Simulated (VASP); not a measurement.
# Al2Fe (P1) in VASP: single point with PBE

Aim: the single point of Al2Fe with PBE.

Program: VASP 6.6.1. These are calculated values, not measurements. Logs are shortened: lines on timing, memory, paths and dates and some standing lists are left out, and cuts for length are marked.

### 1 The cell of the first run

The typed cell holds 15 atoms: a = 7.274 Å, b = 7.274 Å, c = 3.637 Å, α = 90.00°, β = 90.00°, γ = 90.00°.

### 2 Single point, PBE, collinear spin, ferromagnetic start

File INCAR:

```
ALGO     = Normal         # electronic algorithm
EDIFF    = 1E-6           # SCF threshold, eV
ENCUT    = 600            # plane-wave cutoff, eV
GGA      = PE             # functional
GGA_COMPAT= False        
ISIF     = 2              # what is computed and relaxed
ISMEAR   = -1             # smearing method
ISPIN    = 2              # spin polarisation
LASPH    = True           # aspherical terms in the spheres
LCHARG   = False          # write CHGCAR
LMAXMIX  = 4              # l up to which the mixer works
LORBIT   = 11             # projections on sites
LREAL    = False          # projectors in reciprocal space
LWAVE    = False          # write WAVECAR
MAGMOM   = 4 4 4 4 4 0 0 0 0 0 0 0 0 0 0 # initial moments
NBANDS   = 52             # bands
NELM     = 200            # most SCF steps
PREC     = Accurate       # precision mode
SIGMA    = 0.1            # smearing width, eV
```

File KPOINTS:

```
k-points
0
Gamma
  1 1 1
```

File POSCAR:

```
Al2Fe
1.0
    7.2741010000      0.0000000000      0.0000000000
    0.0000000000      7.2741010000      0.0000000000
    0.0000000000      0.0000000000      3.6370500000
Fe Al
5 10
Direct
    0.9979933000      0.2482117000      0.4915093000
    0.2516793000      0.0054896000      0.5009967000
    0.5060099000      0.2496685000      0.5078035000
    0.4999570000      0.5057686000      0.0000830000
    0.7546750000      0.4980273000      0.4980370000
    0.2471870000      0.2508362000      0.0005698000
    0.9936330000      0.4951063000      0.0064268000
    0.9932808000      0.7501573000      0.5110375000
    0.2503816000      0.5029487000      0.5055575000
    0.2497372000      0.7514971000      0.9975339000
    0.5062411000      0.0006678000      0.0113846000
    0.7540997000      0.9999549000      0.5135422000
    0.7553030000      0.2488074000      0.0069005000
    0.4973956000      0.7496153000      0.4877579000
    0.7470938000      0.7493547000      0.9908968000
```

Potentials or basis: VASP PAW PBE potentials, release 64 (Fe, Al).

Launch:

```bash
cat potpaw_PBE.64/Fe/POTCAR potpaw_PBE.64/Al/POTCAR > POTCAR
mpirun -np 1 vasp_gam > vasp.out
```

OUTCAR:

```text
EDIFF = 1E-6
   ENCUT = 600
   GGA = PE
   ISIF = 2
   ISMEAR = -1
   ISPIN = 2
   LASPH = True
   LORBIT = 11
   LREAL = False
   NELM = 200
   PREC = Accurate

 ion  position               nearest neighbor table
   1  0.998  0.248  0.492-  13 2.49   7 2.52  12 2.53   5 2.54   6 2.54   2 2.55  13 2.57   6 2.59
                             7 2.59   9 2.61
   2  0.252  0.005  0.501-   6 2.55   6 2.55   1 2.55   3 2.56  11 2.57  14 2.58  10 2.58  10 2.60
                            11 2.62   8 2.64
   3  0.506  0.250  0.508-   5 2.56  11 2.56  12 2.56   2 2.56  13 2.57  13 2.57  11 2.58   4 2.58
                             6 2.60   9 2.62   4 2.62   6 2.64
   4  0.500  0.506  0.000-  14 2.51  15 2.52  10 2.55   9 2.56  14 2.57   9 2.58   3 2.58   5 2.59
                             5 2.60   6 2.61   3 2.62  13 2.64
   5  0.755  0.498  0.498-   7 2.49   8 2.53   1 2.54   7 2.54  13 2.55   3 2.56  15 2.56  13 2.59
                             4 2.59  15 2.60   4 2.60  14 2.62
   6  0.247  0.251  0.001-   1 2.54   2 2.55   2 2.55   7 2.56   9 2.57   1 2.59   9 2.60   3 2.60
                             4 2.61  11 2.62   3 2.64
   7  0.994  0.495  0.006-  13 2.49   5 2.49   1 2.52   5 2.54   6 2.56  15 2.58   8 2.59   1 2.59
                             9 2.61   9 2.61   8 2.61  10 2.64
   8  0.993  0.750  0.511-  15 2.50  12 2.52   5 2.53  10 2.57   7 2.59   9 2.59  15 2.60   7 2.61
                            10 2.64   2 2.64
   9  0.250  0.503  0.506-  14 2.54  10 2.54   4 2.56   6 2.57   4 2.58  10 2.59   8 2.59   6 2.60
                             7 2.61   1 2.61   7 2.61   3 2.62
  10  0.250  0.751  0.998-  14 2.53   9 2.54   4 2.55   8 2.57   2 2.58   9 2.59  14 2.59   2 2.60
                            11 2.60   7 2.64   8 2.64
  11  0.506  0.001  0.011-  14 2.52  15 2.53  12 2.56   3 2.56  13 2.56  12 2.57   2 2.57   3 2.58
                            10 2.60   6 2.62   2 2.62  14 2.64
  12  0.754  1.000  0.514-   8 2.52  15 2.52   1 2.53  13 2.55  11 2.56   3 2.56  11 2.57  13 2.58
                            14 2.61  15 2.63
  13  0.755  0.249  0.007-   7 2.49   1 2.49   5 2.55  12 2.55  11 2.56   3 2.57   3 2.57   1 2.57
                            12 2.58   5 2.59   4 2.64
  14  0.497  0.750  0.488-   4 2.51  11 2.52  10 2.53   9 2.54  15 2.56   4 2.57  15 2.58   2 2.58
                            10 2.59  12 2.61   5 2.62  11 2.64
  15  0.747  0.749  0.991-   8 2.50  12 2.52   4 2.52  11 2.53   5 2.56  14 2.56   7 2.58  14 2.58
                             5 2.60   8 2.60  12 2.63

  LATTYP: Found a simple tetragonal cell.
 ALAT       =     7.2741010000
 C/A-ratio  =     0.4999999313

  Lattice vectors:

 A1 = (   7.2741010000,   0.0000000000,   0.0000000000)
 A2 = (   0.0000000000,   7.2741010000,   0.0000000000)
 A3 = (   0.0000000000,   0.0000000000,   3.6370500000)

Analysis of symmetry for initial positions (statically):
=====================================================================
 Subroutine PRICEL returns:
 Original cell was already a primitive cell.

 Routine SETGRP: Setting up the symmetry group for a
 simple tetragonal supercell.

 Subroutine GETGRP returns: Found  1 space group operations
 (whereof  1 operations were pure point group operations)
 out of a pool of 16 trial point group operations.

The static configuration has the point symmetry C_1 .

Analysis of symmetry for dynamics (positions and initial velocities):
=====================================================================
 Subroutine PRICEL returns:
 Original cell was already a primitive cell.

 Routine SETGRP: Setting up the symmetry group for a
 simple tetragonal supercell.

 Subroutine GETGRP returns: Found  1 space group operations
 (whereof  1 operations were pure point group operations)
 out of a pool of 16 trial point group operations.

The dynamic configuration has the point symmetry C_1 .

Analysis of structural, dynamic, and magnetic symmetry:
=====================================================================
 Subroutine PRICEL returns:
 Original cell was already a primitive cell.

 Routine SETGRP: Setting up the symmetry group for a
 simple tetragonal supercell.

 Subroutine GETGRP returns: Found  1 space group operations
 (whereof  1 operations were pure point group operations)
 out of a pool of 16 trial point group operations.

The overall configuration has the point symmetry C_1 .

 Subroutine INISYM returns: Found  1 space group operations
 (whereof  1 operations are pure point group operations),
 and found     1 'primitive' translations

[... 110 lines left out ...]
   EFERMI =   0.00;   METHOD = LEGACY
   ISMEAR =    -1;   SIGMA  =   0.10  broadening in eV -4-tet -1-fermi 0-gaus
   EFERMI_NEDOS =   21; number of points for ismear=-14 and -15
   IALGO  =     38    algorithm
   IMIX   =      4    mixing-type and parameters
     AMIX     =   0.40;   BMIX     =  1.00
     AMIX_MAG =   1.60;   BMIX_MAG =  1.00
  volume/ion in A,a.u.               =      12.83        86.58
  Fermi-wavevector in a.u.,A,eV,Ry     =   1.168615  2.208363 18.580953  1.365662
  Thomas-Fermi vector in A             =   2.305099
   LORBIT       =     11    0 simple, 1 ext, 2 COOP (PROOUT), +10 PAW based schemes
   GGA     = PE    functional components
   LHFCALC =     F    Hartree Fock is set to
   AEXX    =    0.0000 exact exchange contribution
   IVDW    =     0    specifies the selected vdW correction
   LEPSILON=     F    determine dielectric tensor
   LRPA    =     F    only Hartree local field effects (RPA)
 spin polarized calculation
  energy-cutoff  :      600.00
  volume of cell :      192.45
 maximum number of plane-waves:      3224
 NGX is ok and might be reduce to    60
   NGX = 29   NGY = 29   NGZ = 15

 number of electron      69.9999999 magnetization      11.0085543

 number of electron      70.0000000 magnetization       5.0486619

 Free energy of the ion-electron system (eV)
  ---------------------------------------------------
  ext. energy  EPLUGINS =         0.00000000
  ---------------------------------------------------
  free energy    TOTEN  =       -70.29086482 eV

  energy without entropy =      -70.00613056  energy(sigma->0) =      -70.14849769

 E-fermi :   9.1331     XC(G=0): -11.5005

 val. band max:        8.8945426444   @ k =   0.0000   0.0000   0.0000
 cond. band min:       9.1442358603   @ k =   0.0000   0.0000   0.0000
 fundamental gap:      0.2496932159
 Fermi energy:         9.1330624656

 spin component 1

 k-point     1 :       0.0000    0.0000    0.0000
  band No.  band energies     occupation
      1      -3.1910      1.00000
      2      -1.4450      1.00000
      3      -0.1980      1.00000
      4      -0.0863      1.00000
      5       1.4787      1.00000
      6       2.1738      1.00000
[... 39 lines left out ...]
     46      11.4120      0.00000
     47      12.0550      0.00000
 Fermi energy:         9.1330624656

 spin component 2

 k-point     1 :       0.0000    0.0000    0.0000
  band No.  band energies     occupation
      1      -3.2768      1.00000
      2      -1.5138      1.00000
      3      -0.3141      1.00000
      4      -0.2019      1.00000
      5       1.4464      1.00000
      6       2.0764      1.00000
[... 39 lines left out ...]
     46      11.7602      0.00000
     47      12.5200      0.00000
 [bands above 47 left out]

------------------------ aborting loop because EDIFF is reached ----------------------------------------

  FORCE on cell =-STRESS in cart. coord.  units (eV):
  Direction    XX          YY          ZZ          XY          YZ          ZX
  --------------------------------------------------------------------------------------
  -------------------------------------------------------------------------------------
  Total       20.9017939     13.9539872      4.4050810     -0.5405824     -0.1788189     -0.1610655
  in kB      174.0148128    116.1718689     36.6738540     -4.5005396     -1.4887301     -1.3409274
  external PRESSURE =     108.9535119 kB  Pullay stress =       0.0000000 kB

 VOLUME and BASIS-vectors are now :
 -----------------------------------------------------------------------------
  energy-cutoff  :      600.00
  volume of cell :      192.45
      direct lattice vectors                 reciprocal lattice vectors
     7.274101000  0.000000000  0.000000000     0.137474033  0.000000000  0.000000000
     0.000000000  7.274101000  0.000000000     0.000000000  0.137474033  0.000000000
     0.000000000  0.000000000  3.637050000     0.000000000  0.000000000  0.274948104

 POSITION                                       TOTAL-FORCE (eV/Angst)
 -----------------------------------------------------------------------------------
      7.25950      1.80552      1.78764         0.943332      1.018341      0.376337
      1.83074      0.03993      1.82215         0.850442     -0.982920      0.058194
      3.68077      1.81611      1.84691         0.010143     -0.431150      0.065772
      3.63674      3.67901      0.00030        -0.810696      0.924957     -0.148535
      5.48958      3.62270      1.81139         0.188113      0.644126      0.189952
      1.79806      1.82461      0.00207         0.195369     -2.082691      0.037479
      7.22779      3.60145      0.02337        -1.278103     -1.030988     -0.171776
      7.22522      5.45672      1.85867         0.480456      0.700959     -0.390243
      1.82130      3.65850      1.83874         1.595439     -1.573734     -0.225514
      1.81661      5.46647      3.62808         0.284179      1.503385      0.205213
      3.68245      0.00486      0.04141        -2.284123      1.461708     -0.367919
      5.48540      7.27377      1.86778         0.630493      1.661006     -0.493254
      5.49415      1.80985      0.02510        -0.142371      1.804579     -0.111175
      3.61811      5.45278      1.77400        -0.215755     -1.593242      0.477537
      5.43444      5.45088      3.60394        -0.446917     -2.024338      0.497932
 -----------------------------------------------------------------------------------
    total drift:                               -0.000323     -0.000677      0.000112

  FREE ENERGIE OF THE ION-ELECTRON SYSTEM (eV)
  ---------------------------------------------------
  free  energy   TOTEN  =       -70.2908648219 eV

  energy  without entropy=      -70.0061305629  energy(sigma->0) =      -70.14849769

 total charge

# of ion       s       p       d       tot
------------------------------------------
    1        0.407   0.410   6.566   7.384
    2        0.396   0.406   6.513   7.315
    3        0.416   0.459   6.485   7.359
    4        0.427   0.473   6.508   7.408
    5        0.416   0.503   6.484   7.403
    6        0.385   0.423   0.000   0.807
    7        0.383   0.484   0.000   0.867
    8        0.373   0.461   0.000   0.834
    9        0.368   0.490   0.000   0.857
   10        0.351   0.477   0.000   0.828
   11        0.375   0.490   0.000   0.865
   12        0.374   0.500   0.000   0.873
   13        0.383   0.446   0.000   0.830
   14        0.363   0.479   0.000   0.841
   15        0.350   0.516   0.000   0.866
--------------------------------------------------
tot          5.766   7.016  32.556  45.338

 magnetization (x)

# of ion       s       p       d       tot
------------------------------------------
    1        0.011  -0.023   0.917   0.905
    2       -0.002  -0.003   0.845   0.841
    3        0.014  -0.019   1.633   1.627
    4        0.003  -0.012   1.220   1.212
    5       -0.000   0.000   1.386   1.387
    6       -0.008  -0.032   0.000  -0.040
    7       -0.004  -0.027   0.000  -0.031
    8       -0.003  -0.011   0.000  -0.014
    9        0.002  -0.011   0.000  -0.009
   10       -0.004  -0.016   0.000  -0.020
   11       -0.004  -0.035   0.000  -0.039
   12       -0.002  -0.014   0.000  -0.016
   13       -0.008  -0.034   0.000  -0.042
   14        0.000  -0.007   0.000  -0.007
   15       -0.005  -0.016   0.000  -0.022
--------------------------------------------------
tot         -0.009  -0.262   6.002   5.731
```

Run time: 44 s. Hardware: 1 thread of AMD EPYC 9R45 (Zen 5), shared host; peak memory 0.35 GiB.

What came out:

```
Free energy                                           : -70.2909 eV
Pressure                                              : 10.9 GPa
Largest force                                         : 2.737 eV/Å
Net moment                                            : 5.05 μB per cell
Site moments                                          : Fe +0.91, +0.84, +1.63, +1.21, +1.39; Al -0.04, -0.03, -0.01, -0.02 (each value once) μB
Valence electrons inside the program's atomic spheres : Fe 7.38, 7.32, 7.36, 7.41, 7.40; Al 0.81, 0.87, 0.83, 0.86, 0.84 (each value once)
```

Forces on the atoms (eV/Å):
```
Fe   0.943  1.018  0.376
Fe   0.850 -0.983  0.058
Fe   0.010 -0.431  0.066
Fe  -0.811  0.925 -0.149
Fe   0.188  0.644  0.190
Al   0.195 -2.083  0.037
Al  -1.278 -1.031 -0.172
Al   0.480  0.701 -0.390
Al   1.595 -1.574 -0.226
Al   0.284  1.503  0.205
Al  -2.284  1.462 -0.368
Al   0.630  1.661 -0.493
Al  -0.142  1.805 -0.111
Al  -0.216 -1.593  0.478
Al  -0.447 -2.024  0.498
```

Stress tensor (GPa, compression positive):
```
17.40 -0.45 -0.13
-0.45 11.62 -0.15
-0.13 -0.15  3.67
```

Levels at points of the mesh, in eV from the Fermi level:
Spin up:
| k point | band 34 | band 35 | band 36 | band 37 | band 38 | band 39 | band 40 | band 41 |
| --- | --- | --- | --- | --- | --- | --- | --- | --- |
| (0.00, 0.00, 0.00) | -1.04 | -0.90 | -0.80 | -0.24 | 0.01 | 0.19 | 0.57 | 1.41 |
Spin down:
```
           k point  band 29  band 30  band 31  band 32  band 33  band 34  band 35  band 36
(0.00, 0.00, 0.00)    -0.77    -0.56    -0.51    -0.35     0.06     0.20     0.38     0.44
```

Caveat: the k points lie up to 1.73 Å⁻¹ apart; forces of over 1 eV/Å act on the atoms, so gaps and moduli don't describe the material at rest.
